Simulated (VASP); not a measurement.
Here is a VASP 6.6.1 calculation.

The input INCAR:

```
SYSTEM = Cs4N3
ALGO = Normal
EDIFF = 1E-6
ENCUT = 600
GGA = PE
GGA_COMPAT = .FALSE.
ISIF = 2
ISMEAR = 0
LASPH = .TRUE.
LCHARG = .FALSE.
LREAL = .FALSE.
LWAVE = .FALSE.
NBANDS = 34
NELM = 120
PREC = Accurate
SIGMA = 0.1
```

KPOINTS

```
k-points
0
G
  4 4 4
  0 0 0
```

The input POSCAR:

```
Cs4N3
1.0
    5.7912100400      0.0000000000      0.0000000000
    0.0000000000      5.7912100400      0.0000000000
    0.0000000000      0.0000000000      5.7912100400
Cs N
4 3
Direct
    0.5000000000      0.5000000000      0.5000000000
    0.5000000000      0.0000000000      0.0000000000
    0.0000000000      0.5000000000      0.0000000000
    0.0000000000      0.0000000000      0.5000000000
    0.5000000000      0.5000000000      0.0000000000
    0.0000000000      0.5000000000      0.5000000000
    0.5000000000      0.0000000000      0.5000000000
```

Potentials or basis: VASP PAW PBE potentials, release 64 (Cs_sv, N).

Run with:

```sh
$ cat potpaw_PBE.64/Cs_sv/POTCAR potpaw_PBE.64/N/POTCAR > POTCAR
$ mpirun -np 1 vasp_std > vasp.out
```

Task: What does it give for the band gap on the k mesh?

Result: Zero (an odd number of electrons rules out a gap without spin polarisation).

Task: What does it give for the pressure?

Result: 2.7 GPa.

Caveat: spin-orbit coupling is left out, which moves the levels of the heavy elements; an odd number of electrons without spin polarisation forces a metal; a magnetic or distorted state may lie lower.

Timing: the PBE single point behind this (7 atoms in its input) took 2.2 min (wall time) on one MPI rank of Intel Xeon 8481C. The host was shared with other jobs, which can slow a run.
